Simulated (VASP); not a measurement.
# B: single point with BLYP

B:

```
B
1.0
     1.64540    0.00000    0.00000
    -0.82270    1.42496    0.00000
     0.00000    0.00000   10.20968
B
2
Cartesian
  0.0000 0.9500 2.5524
  0.8227 0.4750 7.6573
```

This isn't the form of B at room conditions, which is rhombohedral.

* Program: VASP 6.6.1
* Task: single point
* Functional: BLYP
* Potentials or basis: VASP PAW PBE potentials, release 64 (B)
* Cutoff: 500 eV
* k mesh: 23 × 23 × 4
* Occupations: fermi-dirac, width 0.1 eV
* Spin: no spin polarisation

- Pressure: 18.1 GPa
- Band gap on the k mesh: zero (bands 3 and 4 overlap by 12.04 eV)

Stress tensor (GPa, compression positive):
```
27.04  0.00  0.00
 0.00 27.04  0.00
 0.00  0.00  0.11
```

Levels at points of the mesh, in eV from the Fermi level:
| k point | band 2 | band 3 | band 4 | band 5 | band 6 | band 7 |
| --- | --- | --- | --- | --- | --- | --- |
| (0.00, 0.00, 0.00) | -17.86 | -8.56 | -8.37 | 1.21 | 3.79 | 5.41 |
| (0.00, 0.00, 0.50) | -17.87 | -8.47 | -8.47 | 2.07 | 2.07 | 8.18 |

Wall time 22 s on 1 thread of Intel(R) Xeon(R) Processor (Emerald Rapids), with other jobs on the host, peak memory 0.15 GiB.

Caveat: the stress differs along the axes, from 0 to 27 GPa; the PAW data sets were made with another functional, which shifts forces and pressure a little; this functional lacks dispersion, which binds layers or chains, so the pressure and a relaxed spacing across them are unreliable.
